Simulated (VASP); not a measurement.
Crystal: In2TeH2.

```
In Te H
1.0
     1.97071   -7.20000    0.00000
     1.97071    7.20000    0.00000
     0.00000    0.00000    3.63699
In Te H
2 1 2
Cartesian
  1.9707 2.0145 1.8185
  1.9707 -2.0145 1.8185
  0.0000 0.0000 0.0000
  1.9707 4.3425 0.0000
  1.9707 -4.3425 0.0000
```

The cell was generated, and may not be a known phase.

```yaml
Program: VASP 6.6.1
Task: relaxation of cell and atoms
Functional: PBE
Potentials_or_basis: VASP PAW PBE potentials, release 64 (In_d, Te, H)
Cutoff: 600 eV
k_mesh: 4 × 4 × 6
Occupations: gaussian, width 0.1 eV
Spin: no spin polarisation
```

At the start: pressure -2.1 GPa; volume 20.64 Å³/atom.

Question: How do energy, volume and symmetry change on relaxing?

Answer: Over 39 steps the energy falls by 195.6 meV/atom and the volume is 18.71 Å³/atom (-9.4 %); space group Cmmm (No. 65, to 0.1 Å) before and after.

Step by step:
```
step  energy change (eV)  largest force (eV/Å)  pressure (GPa)  volume (Å³)
   1              0.0000                0.5683           -2.12       103.21
   2             -0.0971                0.6234           -1.23        99.18
   3             -0.1959                0.5769            3.04        87.62
   4             -0.2084                0.5990            1.51        90.84
   5             -0.2745                0.2979            0.96        91.07
   6             -0.2916                0.1842            0.81        91.19
   7             -0.3205                0.0712            0.85        91.40
   8             -0.3488                0.3405            1.90        91.65
   9             -0.4474                0.2828            1.01        94.41
  10             -0.4368                0.3198            0.83       101.06
  11             -0.4839                0.3656            0.54        98.30
  12             -0.4887                0.3568            0.54        97.31
  13             -0.5214                0.3094           -0.14        98.00
  14             -0.6140                0.1763           -1.67       100.01
  15             -0.6480                0.3666           -3.01       103.69
  16             -0.6603                0.3944           -2.99       103.51
  17             -0.6961                0.4184           -2.97       102.93
  18             -0.7502                0.3963           -2.75       101.62
  19             -0.7482                0.4668           -1.27        98.41
  20             -0.7613                0.4482           -2.10       100.06
  21             -0.7596                0.3979           -2.59       101.07
  22             -0.7902                0.3875           -2.23        99.71
  23             -0.8595                0.3492           -0.90        95.72
  24             -0.8787                0.2484            2.57        88.06
  25             -0.8917                0.2945            0.95        91.15
  26             -0.9154                0.2819            0.83        91.18
  27             -0.9401                0.2262            0.61        91.21
  28             -0.9405                0.2144            0.57        91.21
  29             -0.9527                0.1693            0.23        92.07
  30             -0.9588                0.0982           -0.29        93.47
  31             -0.9590                0.1075           -0.22        93.28
  32             -0.9648                0.0907           -0.02        93.16
  33             -0.9674                0.0706            0.21        93.02
  34             -0.9709                0.0697            0.02        93.45
  35             -0.9715                0.0802           -0.05        93.70
  36             -0.9741                0.0602           -0.14        93.86
  37             -0.9767                0.0152           -0.30        94.21
  38             -0.9778                0.0052            0.16        93.31
  39             -0.9779                0.0015            0.04        93.53
```

Final structure:
```
In Te H
1.0
     1.65886   -8.51634    0.00000
     1.65886    8.51634    0.00000
     0.00000    0.00000    3.31032
In Te H
2 1 2
Cartesian
  1.6589 2.6888 1.6552
  1.6589 -2.6888 1.6552
  0.0000 0.0000 0.0000
  1.6589 5.2660 0.0000
  1.6589 -5.2660 0.0000
```

Caveat: the k points lie up to 0.48 Å⁻¹ apart in the final cell, too coarse for converged energies and pressures of a metal; a cell axis changed by over 15 % at a fixed basis, so the end point is rough.

The PBE cell relaxation behind this (5 atoms in its input) took 28 min (wall time) on one MPI rank of Intel Xeon 6975P-C (Granite Rapids). Launch command: `mpirun -np 1 vasp_std > vasp.out`. The host was shared with other jobs, which can slow a run.
